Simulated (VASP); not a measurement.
A run of VASP 6.6.1 is set up as follows.

Contents of INCAR:

```
ALGO     = Normal         # electronic algorithm
EDIFF    = 1E-6           # SCF threshold, eV
ENCUT    = 520            # plane-wave cutoff, eV
GGA      = PE             # functional
ISIF     = 2              # what is computed and relaxed
ISMEAR   = 0              # smearing method
LASPH    = True           # aspherical terms in the spheres
LCHARG   = False          # write CHGCAR
LREAL    = False          # projectors in reciprocal space
LWAVE    = False          # write WAVECAR
NBANDS   = 16             # bands
NELM     = 100            # most SCF steps
PREC     = Accurate       # precision mode
SIGMA    = 0.1            # smearing width, eV
```

The input KPOINTS:

```
k-points
0
Gamma
  6 6 6
```

POSCAR

```
ZrF
1.0
    3.1194490214      0.0000000000      0.0000000000
    0.0000000000      3.1194490214      0.0000000000
    0.0000000000      0.0000000000      3.1194490214
Zr F
1 1
Direct
    0.5000000000      0.5000000000      0.5000000000
    0.0000000000      0.0000000000      0.0000000000
```

Potentials or basis: VASP PAW PBE potentials, release 64 (Zr_sv, F).

Command:

```sh
$ cat potpaw_PBE.64/Zr_sv/POTCAR potpaw_PBE.64/F/POTCAR > POTCAR
$ mpirun -np 1 vasp_std > vasp.out
```

Estimate the pressure.

-0.5 GPa.

Estimate the band gap on the k mesh.

zero (an odd number of electrons rules out a gap without spin polarisation).

Caveat: an odd number of electrons without spin polarisation forces a metal; a magnetic or distorted state may lie lower.

Cost: the PBE single point behind this (2 atoms in its input) took 4.8 s on one MPI rank of Intel Xeon 8481C. The host was shared, so the time is rough.
